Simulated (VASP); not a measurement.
Input of a VASP 6.6.1 run:

INCAR

```
SYSTEM = Hf
PREC = Accurate
ENCUT = 500
EDIFF = 1E-7
ISMEAR = 0
SIGMA = 0.1
LREAL = .FALSE.
LASPH = .TRUE.
NELM = 120
ALGO = Normal
ISIF = 3
LWAVE = .FALSE.
LCHARG = .FALSE.
GGA = PS
IVDW = 12
IBRION = 2
NSW = 70
EDIFFG = -0.004
PSTRESS = 120.0
GGA_COMPAT = .FALSE.
NELMIN = 4
```

Contents of KPOINTS:

```
Automatic mesh
0
G
  18 18 18
  0 0 0
```

The input POSCAR:

```
Hf
1.0
   -1.6123397192      1.6123397192      1.6123397192
    1.6123397192     -1.6123397192      1.6123397192
    1.6123397192      1.6123397192     -1.6123397192
Hf
1
Direct
    0.0000000000      0.0000000000      0.0000000000
```

Potentials or basis: VASP PAW PBE potentials, release 64 (Hf_pv).

Run with:

```bash
$ cat potpaw_PBE.64/Hf_pv/POTCAR > POTCAR
$ mpirun -np 1 vasp_std > vasp.out
```

Q: Predict the dispersion energy per atom.

A: -0.618 eV.

Q: What does it give for the relaxed volume?

A: 18.58 Å³/atom.

Q: What does it give for the relaxed cell?

A: a = 2.890 Å, b = 2.890 Å, c = 2.890 Å, α = 109.47°, β = 109.47°, γ = 109.47°.

Q: Estimate the space group after relaxing (to 0.1 Å).

A: Im-3m (No. 229).

Final structure:
```yaml
crystal:
  lattice:
    - [-1.66857, 1.66857, 1.66857]
    - [1.66857, -1.66857, 1.66857]
    - [1.66857, 1.66857, -1.66857]
  atoms:
    - { symbol: Hf, position: [0.00000, 0.00000, 0.00000] }
```

Caveat: the cell is relaxed towards a set pressure, so the run minimises the enthalpy, not the energy; the PAW data sets were made with another functional, which shifts forces and pressure a little. Zero-point motion and thermal expansion aren't in these numbers.

Timing: the PBEsol+D3(BJ) cell relaxation behind this took 2.7 min of wall time on one MPI rank of Intel Xeon 8481C. The host was shared with other jobs, which can slow a run.
